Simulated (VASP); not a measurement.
Input of a VASP 6.6.1 run:

File INCAR:

```
SYSTEM = BAs
PREC = Accurate
ENCUT = 500
EDIFF = 1E-6
ISMEAR = 0
SIGMA = 0.02
LREAL = .FALSE.
LASPH = .TRUE.
NELM = 120
ALGO = Normal
ISIF = 2
LWAVE = .FALSE.
LCHARG = .FALSE.
GGA = PE
NBANDS = 16
GGA_COMPAT = .FALSE.
```

Contents of KPOINTS:

```
regular mesh
0
G
  8 6 8
  0 0 0
```

File POSCAR:

```
BAs
1.0
    3.4005398729      0.0000000000      0.0000000000
    0.0000000000      4.8090896735      0.0000000000
    0.0000000000      0.0000000000      3.4005398729
B As
2 2
Direct
    0.0000000000      0.0000000000      0.0000000000
    0.5000000000      0.5000000000      0.4999853000
    0.5000000000      0.2500000000      0.0000000000
    0.0000000000      0.7500000000      0.4999853000
```

Potentials or basis: VASP PAW PBE potentials, release 64 (B, As).

Command:

```sh
$ cat potpaw_PBE.64/B/POTCAR potpaw_PBE.64/As/POTCAR > POTCAR
$ mpirun -np 1 vasp_std > vasp.out
```

Q: What does it give for the band gap on the k mesh?

A: 1.20 eV.

Q: Estimate the pressure.

A: 0.6 GPa.

A k mesh can miss the band edges.

Time and hardware: the PBE single point behind this (4 atoms in its input) took 53 s on one MPI rank of Intel Xeon 8259CL. The host was shared with other jobs, which can slow a run.
